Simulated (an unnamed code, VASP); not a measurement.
LiF: VASP beside the unnamed code

```
Li F
1.0
     0.00000    2.19022    2.01400
     2.01400    0.00000    2.01400
     2.01400    2.19022    0.00000
Li F
1 1
Cartesian
  0.0000 0.0000 0.0000
  2.0140 2.1902 2.0140
```

Change from the starting cell: strain +0.0875 x Voigt [0, 1, 0, 0, 0, 0], atoms carried along.

Alike in both runs: task single point; functional r2SCAN; k mesh 10 × 10 × 10; occupations gaussian, width 0.05 eV; no spin polarisation.

|  | VASP | unnamed code |
| --- | --- | --- |
| version | VASP 6.6.1 | unnamed code |
| potentials or method | VASP PAW PBE potentials, release 64 (Li_sv, F_h) | scalar-relativistic, plane waves, PAW |
| plane-wave cutoff (eV) | 1490 | 500 |
| valence electrons in the cell | 10 | 10 |

|  | VASP | unnamed code | unnamed code less VASP |
| --- | --- | --- | --- |
| gap on the k mesh at the Fermi level (eV) | 9.39 | 9.22 | -0.167 |
| least direct gap on the mesh (eV) | 9.39 | 9.22 | -0.167 |
| pressure (GPa) | -7.1 | -6.1 | +0.97 |
| traceless stress, the component that is largest in VASP (GPa) | -1.90 | -1.97 | -0.070 |

VASP's potentials were made for PBE, not for r2SCAN.

How long it took:

|  | VASP | unnamed code |
| --- | --- | --- |
| wall time | not given | 2.3 s |
| run on | 1 core | 1 thread |
| processor | Intel Xeon Platinum 8259CL (Skylake/Cascade Lake) | Arm Neoverse V2 |
| launch command | `mpirun -np 1 vasp_std > vasp.out` | `dft run input.yaml --threads 1 --pin off --max-ram 2560MiB --backend cpu --events-out ev --progress --plain --runs-dir out` |

Each run was timed once on a host shared with other jobs, which can slow it. A time includes anything else that the run computed. The unnamed code was a development build.
